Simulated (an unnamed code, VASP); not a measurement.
# One calculation of AlN, two programs

```xyz
2
Lattice="0.0000 2.0151 2.0151 2.0151 0.0000 2.0151 2.0151 2.0151 0.0000" Properties=species:S:1:pos:R:3 pbc="T T T"
Al    2.0151    2.0151    2.0151
N     0.0000    0.0000    0.0000
```

Alike in both runs: functional HSE06; k mesh 6 × 6 × 6; occupations gaussian, width 0.02 eV; no spin polarisation.

The unnamed code relaxed the structure, and its values are those at the end. VASP's run is a single point on that final structure, the one shown.

|  | VASP | unnamed code |
| --- | --- | --- |
| version | VASP 6.6.1 | unnamed code |
| potentials or method | VASP PAW PBE potentials, release 64 (Al, N) | scalar-relativistic, plane waves, PAW |
| plane-wave cutoff (eV) | 520 | 420 |
| valence electrons in the cell | 8 | 8 |

```tsv
	VASP	unnamed code	unnamed code less VASP
gap on the k mesh at the Fermi level (eV)	6.07	6.14	+0.069
least direct gap on the mesh (eV)	7.35	7.36	+0.004
pressure (GPa)	0.1	0.0	-0.09
```

The k mesh is coarse, so the values compare programs but aren't converged.

Cost of the runs:

- unnamed code: 15 s of wall time on 4 threads of an Arm Neoverse V1, started by `dft run input.yaml --threads 4 --pin off --max-ram 10240MiB --backend cpu --events-out ev --progress --plain --runs-dir out`.

Each run was timed once on a host shared with other jobs, which can slow it. The unnamed code's time covers its whole relaxation, of 7 steps. The unnamed code was a development build. These times show the scale of the cost.
